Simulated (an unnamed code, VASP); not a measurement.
# One calculation of TaBr, two programs

INCAR

```
SYSTEM = TaBr
PREC = Accurate ; ENCUT = 600
EDIFF = 1E-7 ; ISMEAR = 0
SIGMA = 0.1 ; LREAL = .False.
LASPH = .True. ; NELM = 150
ALGO = Normal ; ISIF = 3
LWAVE = .False. ; LCHARG = .False.
ISPIN = 2 ; MAGMOM = 1 0
LORBIT = 11 ; LMAXMIX = 4
GGA = PE ; IBRION = 2
NSW = 90 ; EDIFFG = -0.04
```

Contents of KPOINTS:

```
Automatic mesh
0
Gamma
  6 6 6
  0 0 0
```

POSCAR

```
TaBr
1.0
    0.0000000000      2.9625295600      2.9625295600
    2.9625295600      0.0000000000      2.9625295600
    2.9625295600      2.9625295600      0.0000000000
Ta Br
1 1
Direct
    0.5000000000      0.5000000000      0.5000000000
    0.0000000000      0.0000000000      0.0000000000
```

Input for the unnamed code:

```yaml
crystal:
  lattice:
    - [0.0, 2.96252956, 2.96252956]
    - [2.96252956, 0.0, 2.96252956]
    - [2.96252956, 2.96252956, 0.0]
  atoms:
    - { symbol: Ta, position: [0.5, 0.5, 0.5], spin: 1.0 }
    - { symbol: Br, position: [0.0, 0.0, 0.0] }
basis:
  ecutwfc: 420
kpoints:
  mp_grid: { grid: [6, 6, 6] }
hamiltonian:
  xc: pbe
scf:
  occupations: { method: gaussian, width: 0.1 }
  lower_state_search: "off"
output:
  forces: true
  stress: true
  eigenvalues: true
  populations: true
magnetization:
  spin_polarized: true
relax:
  adjacent_minimum: "off"
  f_tol: 0.04
  max_steps: 70
  cell: { stress_tol: 0.4 }
```

Alike in both runs: task relaxation of cell and atoms; functional PBE; k mesh 6 × 6 × 6; occupations gaussian, width 0.1 eV; collinear spin.

|  | VASP | unnamed code |
| --- | --- | --- |
| version | VASP 6.6.1 | unnamed code |
| potentials or method | VASP PAW PBE potentials, release 64 (Ta_pv, Br), cutoff 600 eV | scalar-relativistic, plane waves, PAW |
| valence electrons in the cell | 18 | 20 |

```tsv
	VASP	unnamed code	unnamed code less VASP
gap on the k mesh at the Fermi level, each at its own relaxed structure (eV)	none	none	-
net moment per atom (μB)	0.19	0.19	-0.001
size of the moment on the site where the two differ most (μB)	0.26	0.23	-0.032
relaxed volume (Å³/atom)	19.99	19.93	-0.060
relaxed length of the cell vector where the two differ most in proportion (Å)	3.838	3.834	-0.0038
```

Site moments also hang on the region over which each program counts them. A gap of «none» marks a metal or a gap that the smearing closes. VASP's potentials hold 18 valence electrons a cell and the unnamed code's 20, so a difference there can come from the potentials and not from the codes.

Spin-orbit coupling is off throughout. Noted on VASP's run: the volume moved by over 15 %.

Cost of the runs:

|  | unnamed code | VASP |
| --- | --- | --- |
| wall time | 7.9 s | not given |
| run on | 1 thread | 1 core |
| processor | Intel Xeon 6975P-C (Granite Rapids) | Intel Xeon Platinum 8488C (Sapphire Rapids) |
| launch command | `dft run input.yaml --threads 1 --pin off --max-ram 2560MiB --backend cpu --events-out ev --progress --plain --runs-dir out` | `mpirun -np 1 vasp_std > vasp.out` |

Each run was timed once on a shared host, so it is rough. The unnamed code's time covers its whole relaxation, of 6 steps. The unnamed code was a development build. These times show the scale of the cost.
